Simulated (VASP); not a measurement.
Set up this calculation in VASP 6.6.1, as the native input.

- Task: single point
- Functional: PBEsol
- Potentials or basis: VASP PAW PBE potentials, release 64 (C)
- Cutoff: 520 eV
- k mesh: 11 × 7 × 3
- Occupations: gaussian, width 0.05 eV
- Spin: no spin polarisation
- Dipole correction: no
- Further INCAR settings: ALGO = Fast; EDIFF = 1e-06; NBANDS = 31

The structure of C lies in POSCAR:

```
C
1.0
   -2.1294220588     -1.2294315772      0.0088643343
    1.3950280734      0.0000000000     -3.6324024213
    5.6907521397     -8.6060210402      1.7896082076
C
10
Direct
    0.8333137556      0.1332942720      0.0666694635
    0.4333137556      0.2332942720      0.2666694635
    0.0333137556      0.3332942720      0.4666694635
    0.6333137556      0.4332942720      0.6666694635
    0.2333137556      0.5332942720      0.8666694635
    0.7666862444     -0.4332942720      0.9333305365
    0.3666862444      0.1667057280      0.1333305365
    0.9666862444      0.2667057280      0.3333305365
    0.5666862444      0.3667057279      0.5333305365
    0.1666862444      0.4667057279      0.7333305365
```

This cell differs from its parent crystal: the part above a cut slid along it.

These files were run (other wordings do the same):

INCAR

```
PREC = Accurate
ENCUT = 520
EDIFF = 1E-6
ISMEAR = 0
SIGMA = 0.05
LREAL = F
LASPH = T
NELM = 100
ALGO = Fast
ISIF = 2
LWAVE = F
LCHARG = T
GGA = PS
LELF = T
LVHAR = T
NBANDS = 31
```

KPOINTS

```
Automatic mesh
0
Gamma
  11 7 3
```

Potentials or basis: VASP PAW PBE potentials, release 64 (C).

Launch:

```bash
$ cat potpaw_PBE.64/C/POTCAR > POTCAR
$ mpirun -np 1 vasp_std > vasp.out
```

Results of the run:

```
Pressure               : -2.3 GPa
Largest force          : 1.258 eV/Å
Band gap on the k mesh : zero (bands 20 and 21 overlap by 0.14 eV)
```

Caveat: the cell differs from its parent crystal (the part above a cut slid along it); the stress differs along the axes, from -7 to 2 GPa; the PAW data sets were made with another functional, which shifts forces and pressure a little.

It took 4.8 min on 1 thread of Oxide Virtual Turin-like Processor, with other jobs on the host, peak memory 0.3 GiB.
